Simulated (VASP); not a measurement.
A run of VASP 6.6.1 is set up as follows.

POSCAR

```
Ir
1.0
   -1.5438808506      1.5438808506      1.5438808506
    1.5438808506     -1.5438808506      1.5438808506
    1.5438808506      1.5438808506     -1.5438808506
Ir
1
Direct
    0.0000000000      0.0000000000      0.0000000000
```

File INCAR.step1:

```
SYSTEM = Ir
  PREC = Accurate
  ENCUT = 550
  ISMEAR = 0
  SIGMA = 0.05
  LREAL = .FALSE.
  LASPH = .TRUE.
  NELM = 120
  NBANDS = 10
  GGA = PE
  ALGO = Normal
  EDIFF = 1E-5
  LWAVE = .TRUE.
  LCHARG = .FALSE.
  GGA_COMPAT = .FALSE.
```

The input INCAR.step2:

```
SYSTEM = Ir
  PREC = Accurate
  ENCUT = 550
  EDIFF = 1E-6
  ISMEAR = 0
  SIGMA = 0.05
  LREAL = .FALSE.
  LASPH = .TRUE.
  NELM = 120
  ALGO = Normal
  ISIF = 2
  LWAVE = .FALSE.
  LCHARG = .FALSE.
  METAGGA = R2SCAN
  LMIXTAU = .TRUE.
  NBANDS = 10
  ISTART = 1
  GGA_COMPAT = .FALSE.
```

File KPOINTS:

```
Automatic mesh
0
G
  18 18 18
  0 0 0
```

Potentials or basis: VASP PAW PBE potentials, release 64 (Ir).

Launch:

```sh
$ cat potpaw_PBE.64/Ir/POTCAR > POTCAR
$ cp INCAR.step1 INCAR
$ mpirun -np 1 vasp_std > vasp.out
$ cp INCAR.step2 INCAR
$ mpirun -np 1 vasp_std > vasp.out
```

(1) Estimate the pressure.

(2) Predict the band gap on the k mesh.

## Answers

(1) 2.3 GPa.

(2) zero (an odd number of electrons rules out a gap without spin polarisation).

Caveat: the PAW data sets were made with another functional, which shifts forces and pressure a little; spin-orbit coupling is left out, which moves the levels of the heavy elements.

Timing: the r2SCAN single point behind this needed 77 s of wall time on one MPI rank of Intel Xeon 8481C. The host was shared with other jobs, which can slow a run.
